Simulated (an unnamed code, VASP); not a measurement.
**Ba in VASP and in the unnamed code**

```
Ba
1.0
     6.78619    0.00000    0.00000
    -3.39309    5.87701    0.00000
     0.00000    0.00000    3.90939
Ba
2
Cartesian
  0.0000 3.9180 1.9547
  3.3931 1.9590 1.9547
```

Change from the starting cell: strain -0.030 along x and y, +0.000 along z, atoms carried along.

Alike in both runs: task single point; functional PBEsol; k mesh 9 × 9 × 12; occupations gaussian, width 0.15 eV; no spin polarisation.

|  | VASP | unnamed code |
| --- | --- | --- |
| version | VASP 6.6.1 | unnamed code |
| potentials or method | VASP PAW PBE potentials, release 64 (Ba_sv) | scalar-relativistic, plane waves, PAW |
| plane-wave cutoff (eV) | 520 | 420 |
| valence electrons in the cell | 20 | 20 |

|  | VASP | unnamed code | unnamed code less VASP |
| --- | --- | --- | --- |
| gap on the k mesh at the Fermi level (eV) | none | none | - |
| pressure (GPa) | -0.1 | -0.2 | -0.08 |
| traceless stress, the component that is largest in VASP (GPa) | -0.58 | -0.60 | -0.018 |

VASP's potentials were made for PBE, not for PBEsol. A gap of «none» marks a metal or a gap that the smearing closes. The functional is the same, so the differences come from potentials, cutoffs and numerics.

Neither program's run includes spin-orbit coupling.
